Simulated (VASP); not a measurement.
Wanted: the native input for a VASP 6.6.1 run.

```yaml
Task: single point
Functional: LDA
Potentials_or_basis: VASP PAW LDA potentials, release 64 (Nb_sv, N)
Cutoff: 600 eV
k_mesh: 13 × 13 × 13
Occupations: fermi-dirac, width 0.08 eV
Spin: no spin polarisation
Dipole_correction: no
Further_INCAR_settings: ALGO = Normal; EDIFF = 1e-06; NBANDS = 16
```

The structure of NbN lies in POSCAR:

```
NbN
1.0
    0.0000000000      2.2383900000      2.1945000000
    2.2383900000      0.0000000000      2.1945000000
    2.2383900000      2.2383900000      0.0000000000
Nb N
1 1
Direct
    0.5000000000      0.5000000000      0.5000000000
    0.0000000000      0.0000000000      0.0000000000
```

This cell differs from its parent crystal: equal xx and yy strain of +2 %.

The input as run:

INCAR

```
SYSTEM = NbN
ALGO = Normal
EDIFF = 1E-6
ENCUT = 600
GGA = CA
GGA_COMPAT = .FALSE.
ISIF = 2
ISMEAR = -1
LASPH = .TRUE.
LCHARG = .FALSE.
LREAL = .FALSE.
LWAVE = .FALSE.
NBANDS = 16
NELM = 120
PREC = Accurate
SIGMA = 0.08
```

KPOINTS

```
k-points
0
G
  13 13 13
  0 0 0
```

Potentials or basis: VASP PAW LDA potentials, release 64 (Nb_sv, N).

The run is started by

```console
$ cat potpaw_LDA.64/Nb_sv/POTCAR potpaw_LDA.64/N/POTCAR > POTCAR
$ mpirun -np 1 vasp_std > vasp.out
```

It gave:

- Pressure: -18.8 GPa
- Band gap on the k mesh: zero (bands 9 and 10 overlap by 3.27 eV)

Caveat: the cell differs from its parent crystal (equal xx and yy strain of +2 %); the cell stands under tension.

Run time: 2.8 min on 1 thread of Intel Xeon 8259CL (shared host), peak memory 0.21 GiB.
